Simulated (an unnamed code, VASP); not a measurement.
## One calculation of Si, two programs

```
Si
1.0
     2.44400    0.00000    0.00000
    -1.22200    2.11657    0.00000
     0.00000    0.00000    4.15200
Si
2
Direct
  0.33333 0.66667 0.25000
  0.66667 0.33333 0.75000
```

Alike in both runs: task electric field gradients; functional LDA; k mesh 13 × 13 × 7; occupations fermi-dirac, width 0.05 eV; no spin polarisation.

|  | VASP | unnamed code |
| --- | --- | --- |
| version | VASP 6.6.1 | unnamed code |
| potentials or method | VASP PAW LDA potentials, release 64 (Si) | plane-wave PAW, scalar-relativistic |
| plane-wave cutoff (eV) | 400 | 420 |
| valence electrons in the cell | 8 | 8 |

The unnamed code gave:

```
size of Vzz on the site where it differs most (V/Å²) : 3.7
```

Problem. Which values does VASP return?

Solution. Size of Vzz on the site where it differs most (V/Å²): 3.9.

LDA's correlation is that of Perdew and Zunger in VASP and of Perdew and Wang (1992) in the unnamed code.

Cost of the runs:

|  | VASP | unnamed code |
| --- | --- | --- |
| wall time | not given | 0.57 s |
| run on | 1 core | 1 thread |
| processor | Intel Xeon Platinum 8488C (Sapphire Rapids) | AMD EPYC 9R45 (Zen 5) |
| launch command | `mpirun -np 1 vasp_std > vasp.out` | `dft run input.yaml --threads 1 --pin off --max-ram 3072MiB --backend cpu --events-out ev --progress --plain --runs-dir out` |

Each time is that of a single run on a shared host, so it is rough. A time includes anything else that the run computed. The unnamed code was a development build. These times show the scale of the cost.
